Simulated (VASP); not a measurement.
# CdGa (F-43m) in VASP: notebook

Runs on CdGa. Level: PBE. Tasks: single point, relaxation of cell and atoms.

All numbers are computed with VASP 6.6.1; they aren't measurements. Logs are shortened: lines on timing, memory, paths and dates and some standing lists are left out, and cuts for length are marked.

## Step 1: The cell of the first run

Symmetry: F-43m, No. 216, cubic system. The conventional cell has a = 6.252 Å, b = 6.252 Å, c = 6.252 Å, α = 90.00°, β = 90.00°, γ = 90.00°. Within 3.6 Å of Cd (site symmetry -43m) lie 4 Ga at 2.71 Å. Ga (site symmetry -43m) has 4 Cd at 2.71 Å within 3.6 Å.

## Step 2: Single point, PBE

INCAR

```
SYSTEM = CdGa
ALGO = Normal
EDIFF = 1E-6
ENCUT = 520
GGA = PE
ISIF = 2
ISMEAR = 0
LASPH = .TRUE.
LCHARG = .TRUE.
LELF = .TRUE.
LREAL = .FALSE.
LVHAR = .TRUE.
LWAVE = .FALSE.
NBANDS = 20
NELM = 80
PREC = Accurate
SIGMA = 0.1
```

KPOINTS

```
k-points
0
G
  6 6 6
  0 0 0
```

POSCAR

```
CdGa
1.0
    0.0000000000      3.1257800812      3.1257800812
    3.1257800812      0.0000000000      3.1257800812
    3.1257800812      3.1257800812      0.0000000000
Cd Ga
1 1
Direct
    0.0000000000      0.0000000000      0.0000000000
    0.7500000000      0.7500000000      0.7500000000
```

Potentials or basis: VASP PAW PBE potentials, release 64 (Cd, Ga_d).

Started as:

```bash
> cat potpaw_PBE.64/Cd/POTCAR potpaw_PBE.64/Ga_d/POTCAR > POTCAR
> mpirun -np 1 vasp_std > vasp.out
```

OUTCAR:

```text
SYSTEM = CdGa
   EDIFF = 1E-6
   ENCUT = 520
   GGA = PE
   ISIF = 2
   ISMEAR = 0
   LASPH = .TRUE.
   LREAL = .FALSE.
   NELM = 80
   PREC = Accurate

 ion  position               nearest neighbor table
   1  0.000  0.000  0.000-   2 2.71   2 2.71   2 2.71   2 2.71
   2  0.750  0.750  0.750-   1 2.71   1 2.71   1 2.71   1 2.71

  LATTYP: Found a face centered cubic cell.
 ALAT       =     6.2515601624

  Lattice vectors:

 A1 = (   0.0000000000,   3.1257800812,   3.1257800812)
 A2 = (   3.1257800812,   0.0000000000,   3.1257800812)
 A3 = (   3.1257800812,   3.1257800812,   0.0000000000)

Analysis of symmetry for initial positions (statically):
=====================================================================
 Subroutine PRICEL returns:
 Original cell was already a primitive cell.

 Routine SETGRP: Setting up the symmetry group for a
 face centered cubic supercell.

 Subroutine GETGRP returns: Found 24 space group operations
 (whereof 24 operations were pure point group operations)
 out of a pool of 48 trial point group operations.

The static configuration has the point symmetry T_d .

Analysis of symmetry for dynamics (positions and initial velocities):
=====================================================================
 Subroutine PRICEL returns:
 Original cell was already a primitive cell.

 Routine SETGRP: Setting up the symmetry group for a
 face centered cubic supercell.

 Subroutine GETGRP returns: Found 24 space group operations
 (whereof 24 operations were pure point group operations)
 out of a pool of 48 trial point group operations.

The dynamic configuration has the point symmetry T_d .

 Subroutine INISYM returns: Found 24 space group operations
 (whereof 24 operations are pure point group operations),
 and found     1 'primitive' translations

----------------------------------------------------------------------------------------

                                     Primitive cell

  volume of cell :      61.0809

  direct lattice vectors                    reciprocal lattice vectors
     0.000000000  3.125780081  3.125780081    -0.159960070  0.159960070  0.159960070
     3.125780081  0.000000000  3.125780081     0.159960070 -0.159960070  0.159960070
     3.125780081  3.125780081  0.000000000     0.159960070  0.159960070 -0.159960070

  length of vectors
     4.420520584  4.420520584  4.420520584     0.277058968  0.277058968  0.277058968

  position of ions in fractional coordinates (direct lattice)
     0.000000000  0.000000000  0.000000000
     0.750000000  0.750000000  0.750000000

  ion indices of the primitive-cell ions
   primitive index   ion index
                 1           1
                 2           2

----------------------------------------------------------------------------------------

 KPOINTS: k-points

Automatic generation of k-mesh.
 Grid dimensions read from file:
 generate k-points for:    6    6    6

 Generating k-lattice:

  Cartesian coordinates                     Fractional coordinates (reciprocal lattice)
    -0.026660012  0.026660012  0.026660012     0.166666667  0.000000000  0.000000000
     0.026660012 -0.026660012  0.026660012     0.000000000  0.166666667  0.000000000
     0.026660012  0.026660012 -0.026660012     0.000000000  0.000000000  0.166666667

  Length of vectors
     0.046176495  0.046176495  0.046176495

  Shift w.r.t. Gamma in fractional coordinates (k-lattice)
     0.000000000  0.000000000  0.000000000

 Subroutine IBZKPT returns following result:
 ===========================================

 Found     16 irreducible k-points:

 Following reciprocal coordinates:
            Coordinates               Weight
  0.000000  0.000000  0.000000      1.000000
  0.166667  0.000000  0.000000      8.000000
  0.333333  0.000000  0.000000      8.000000
  0.500000  0.000000  0.000000      4.000000
  0.166667  0.166667  0.000000      6.000000
  0.333333  0.166667  0.000000     24.000000
[... 8 lines left out ...]
 -0.333333  0.333333  0.166667     24.000000
 -0.333333  0.500000  0.166667     12.000000
   k-points           NKPTS =     16   k-points in BZ     NKDIM =     16   number of bands    NBANDS=     20
   number of dos      NEDOS =    301   number of ions     NIONS =      2
   total plane-waves  NPLWV =  46656
   dimension x,y,z NGX =    36 NGY =   36 NGZ =   36
   dimension x,y,z NGXF=    72 NGYF=   72 NGZF=   72
   ions per type =               1   1
   NGX,Y,Z   is equivalent  to a cutoff of  13.54, 13.54, 13.54 a.u.
   NGXF,Y,Z  is equivalent  to a cutoff of  27.08, 27.08, 27.08 a.u.
 SYSTEM =  CdGa
   PREC   = accura    normal or accurate (medium, high low for compatibility)
   ISTART =      0    job   : 0-new  1-cont  2-samecut
   ICHARG =      2    charge: 1-file 2-atom 10-const
   ISPIN  =      1    spin polarized calculation?
   LNONCOLLINEAR =      F non collinear calculations
   LSORBIT =      F    spin-orbit coupling
   LASPH  =      T    aspherical Exc in radial PAW
   ENCUT  =  520.0 eV  38.22 Ry    6.18 a.u.   8.22  8.22  8.22*2*pi/ulx,y,z
   NELM   =     80;   NELMIN=  2; NELMDL= -5     # of ELM steps
   EDIFF  = 0.1E-05   stopping-criterion for ELM
   LREAL  =      F    real-space projection
   EDIFFG = 0.1E-04   stopping-criterion for IOM
   NSW    =      0    number of steps for IOM
   IBRION =     -1    ionic relax: 0-MD 1-quasi-New 2-CG
   NFREE  =      0    steps in history (QN), initial steepest desc. (CG)
   ISIF   =      2    stress and relaxation
   ISYM   =      2    0-nonsym 1-usesym 2-fastsym
   POTIM  = 0.5000    time-step for ionic-motion
   TEBEG  =    0.0;   TEEND  =   0.0 temperature during run
   PSTRESS=    0.0 pullay stress
   NELECT =      25.0000    total number of electrons
   NUPDOWN=      -1.0000    fix difference up-down
   EMIN   =  10.00;   EMAX   =-10.00  energy-range for DOS
   EFERMI =   0.00;   METHOD = LEGACY
   ISMEAR =     0;   SIGMA  =   0.10  broadening in eV -4-tet -1-fermi 0-gaus
   EFERMI_NEDOS =   21; number of points for ismear=-14 and -15
   IALGO  =     38    algorithm
   IMIX   =      4    mixing-type and parameters
     AMIX     =   0.40;   BMIX     =  1.00
     AMIX_MAG =   1.60;   BMIX_MAG =  1.00
  volume/ion in A,a.u.               =      30.54       206.10
  Fermi-wavevector in a.u.,A,eV,Ry     =   1.215495  2.296952 20.101621  1.477427
  Thomas-Fermi vector in A             =   2.350880
   LORBIT       =      0    0 simple, 1 ext, 2 COOP (PROOUT), +10 PAW based schemes
   GGA     = PE    functional components
   LHFCALC =     F    Hartree Fock is set to
   AEXX    =    0.0000 exact exchange contribution
   IVDW    =     0    specifies the selected vdW correction
   LEPSILON=     F    determine dielectric tensor
   LRPA    =     F    only Hartree local field effects (RPA)
 non-spin polarized calculation
 Gauss-broadening in eV      SIGMA  =   0.10
  energy-cutoff  :      520.00
  volume of cell :       61.08
 maximum number of plane-waves:      1676
 NGX is ok and might be reduce to    36

 number of electron      24.9999996 magnetization

 Free energy of the ion-electron system (eV)
  ---------------------------------------------------
  ext. energy  EPLUGINS =         0.00000000
  ---------------------------------------------------
  free energy    TOTEN  =        -2.84431108 eV

  energy without entropy =       -2.83718880  energy(sigma->0) =       -2.84074994

 E-fermi :   1.3315     XC(G=0):  -8.7848

 val. band max:        1.3164614382   @ k =  -0.3333   0.1667   0.0000
 cond. band min:       1.4018202849   @ k =   0.5000   0.5000   0.0000
 fundamental gap:      0.0853588467
 Fermi energy:         1.3315195611

 k-point     1 :       0.0000    0.0000    0.0000
  band No.  band energies     occupation
      1     -13.7484      2.00000
      2     -13.7484      2.00000
      3     -13.7484      2.00000
      4     -13.7227      2.00000
      5     -13.7227      2.00000
      6      -7.5560      2.00000
[... 12 lines left out ...]
     19       9.1749      0.00000
     20      11.9348      0.00000

 k-point     2 :       0.1667    0.0000    0.0000
  band No.  band energies     occupation
      1     -13.7487      2.00000
      2     -13.7480      2.00000
      3     -13.7480      2.00000
      4     -13.7218      2.00000
      5     -13.7218      2.00000
      6      -7.6288      2.00000
[... 12 lines left out ...]
     19      10.2267      0.00000
     20      10.6993      0.00000

 k-point     3 :       0.3333    0.0000    0.0000
  band No.  band energies     occupation
      1     -13.7495      2.00000
      2     -13.7470      2.00000
      3     -13.7470      2.00000
      4     -13.7200      2.00000
      5     -13.7200      2.00000
      6      -7.7244      2.00000
[... 12 lines left out ...]
     19      10.3771      0.00000
     20      11.3934      0.00000

 k-point     4 :       0.5000    0.0000    0.0000
  band No.  band energies     occupation
      1     -13.7499      2.00000
      2     -13.7464      2.00000
      3     -13.7464      2.00000
      4     -13.7191      2.00000
      5     -13.7191      2.00000
      6      -7.7625      2.00000
[... 12 lines left out ...]
     19      12.2841      0.00000
     20      13.1723      0.00000

 k-point     5 :       0.1667    0.1667    0.0000
  band No.  band energies     occupation
      1     -13.7506      2.00000
      2     -13.7469      2.00000
      3     -13.7469      2.00000
      4     -13.7228      2.00000
      5     -13.7201      2.00000
      6      -7.6559      2.00000
[... 12 lines left out ...]
     19       9.2699      0.00000
     20      11.2730      0.00000

 k-point     6 :       0.3333    0.1667    0.0000
  band No.  band energies     occupation
      1     -13.7514      2.00000
      2     -13.7463      2.00000
      3     -13.7457      2.00000
      4     -13.7221      2.00000
      5     -13.7179      2.00000
      6      -7.7237      2.00000
[... 12 lines left out ...]
     19      11.0010      0.00000
     20      11.8763      0.00000

 k-point     7 :       0.5000    0.1667    0.0000
  band No.  band energies     occupation
      1     -13.7505      2.00000
      2     -13.7466      2.00000
      3     -13.7455      2.00000
      4     -13.7204      2.00000
      5     -13.7174      2.00000
      6      -7.7625      2.00000
[... 12 lines left out ...]
     19      11.1435      0.00000
     20      12.9198      0.00000

 k-point     8 :      -0.3333    0.1667    0.0000
  band No.  band energies     occupation
      1     -13.7496      2.00000
      2     -13.7466      2.00000
      3     -13.7466      2.00000
      4     -13.7193      2.00000
      5     -13.7189      2.00000
      6      -7.7491      2.00000
[... 12 lines left out ...]
     19      10.9108      0.00000
     20      11.4350      0.00000

 k-point     9 :      -0.1667    0.1667    0.0000
  band No.  band energies     occupation
      1     -13.7493      2.00000
      2     -13.7479      2.00000
      3     -13.7466      2.00000
      4     -13.7211      2.00000
      5     -13.7200      2.00000
      6      -7.6917      2.00000
[... 12 lines left out ...]
     19       9.8431      0.00000
     20      11.5291      0.00000

 k-point    10 :       0.3333    0.3333    0.0000
  band No.  band energies     occupation
      1     -13.7541      2.00000
      2     -13.7441      2.00000
      3     -13.7441      2.00000
      4     -13.7240      2.00000
      5     -13.7148      2.00000
      6      -7.7684      2.00000
[... 12 lines left out ...]
     19      11.0897      0.00000
     20      13.3794      0.00000

 k-point    11 :       0.5000    0.3333    0.0000
  band No.  band energies     occupation
      1     -13.7538      2.00000
      2     -13.7443      2.00000
      3     -13.7436      2.00000
      4     -13.7233      2.00000
      5     -13.7139      2.00000
      6      -7.7892      2.00000
[... 12 lines left out ...]
     19      12.7708      0.00000
     20      13.7902      0.00000

 k-point    12 :      -0.3333    0.3333    0.0000
  band No.  band energies     occupation
      1     -13.7512      2.00000
      2     -13.7461      2.00000
      3     -13.7449      2.00000
      4     -13.7208      2.00000
      5     -13.7159      2.00000
      6      -7.7737      2.00000
[... 12 lines left out ...]
     19      10.1712      0.00000
     20      11.4801      0.00000

 k-point    13 :       0.5000    0.5000    0.0000
  band No.  band energies     occupation
      1     -13.7555      2.00000
      2     -13.7427      2.00000
      3     -13.7427      2.00000
      4     -13.7251      2.00000
      5     -13.7121      2.00000
      6      -7.8107      2.00000
[... 12 lines left out ...]
     19      13.0627      0.00000
     20      14.2208      0.00000

 k-point    14 :       0.5000    0.3333    0.1667
  band No.  band energies     occupation
      1     -13.7517      2.00000
      2     -13.7460      2.00000
      3     -13.7449      2.00000
      4     -13.7215      2.00000
      5     -13.7163      2.00000
      6      -7.7605      2.00000
[... 12 lines left out ...]
     19      11.3331      0.00000
     20      12.9686      0.00000

 k-point    15 :      -0.3333    0.3333    0.1667
  band No.  band energies     occupation
      1     -13.7508      2.00000
      2     -13.7470      2.00000
      3     -13.7444      2.00000
      4     -13.7205      2.00000
      5     -13.7161      2.00000
      6      -7.7729      2.00000
[... 12 lines left out ...]
     19      11.0852      0.00000
     20      13.2931      0.00000

 k-point    16 :      -0.3333    0.5000    0.1667
  band No.  band energies     occupation
      1     -13.7529      2.00000
      2     -13.7455      2.00000
      3     -13.7434      2.00000
      4     -13.7222      2.00000
      5     -13.7141      2.00000
      6      -7.7891      2.00000
[... 12 lines left out ...]
     19      13.4022      0.00000
     20      14.4413      0.00000

------------------------ aborting loop because EDIFF is reached ----------------------------------------

  FORCE on cell =-STRESS in cart. coord.  units (eV):
  Direction    XX          YY          ZZ          XY          YZ          ZX
  --------------------------------------------------------------------------------------
  -------------------------------------------------------------------------------------
  Total        0.0751629      0.0751629      0.0751629      0.0000000      0.0000000     -0.0000000
  in kB        1.9715539      1.9715539      1.9715539      0.0000000      0.0000000     -0.0000000
  external PRESSURE =       1.9715539 kB  Pullay stress =       0.0000000 kB

 VOLUME and BASIS-vectors are now :
 -----------------------------------------------------------------------------
  energy-cutoff  :      520.00
  volume of cell :       61.08
      direct lattice vectors                 reciprocal lattice vectors
     0.000000000  3.125780081  3.125780081    -0.159960070  0.159960070  0.159960070
     3.125780081  0.000000000  3.125780081     0.159960070 -0.159960070  0.159960070
     3.125780081  3.125780081  0.000000000     0.159960070  0.159960070 -0.159960070

 POSITION                                       TOTAL-FORCE (eV/Angst)
 -----------------------------------------------------------------------------------
      0.00000      0.00000      0.00000        -0.000000     -0.000000     -0.000000
      4.68867      4.68867      4.68867         0.000000      0.000000      0.000000
 -----------------------------------------------------------------------------------
    total drift:                                0.000001      0.000001      0.000001

  FREE ENERGIE OF THE ION-ELECTRON SYSTEM (eV)
  ---------------------------------------------------
  free  energy   TOTEN  =        -2.8443110819 eV

  energy  without entropy=       -2.8371888002  energy(sigma->0) =       -2.84074994
```

It took 20 s on 1 thread of Intel Xeon 6975P-C (Granite Rapids), shared host; peak memory 0.2 GiB.

What came out:

```
Free energy            : -2.8443 eV
Pressure               : 0.2 GPa
Band gap on the k mesh : zero (an odd number of electrons rules out a gap without spin polarisation)
```

[end of part 1 of 2]

The gap in the log of VASP goes by the Fermi energy; the results here count the filled bands.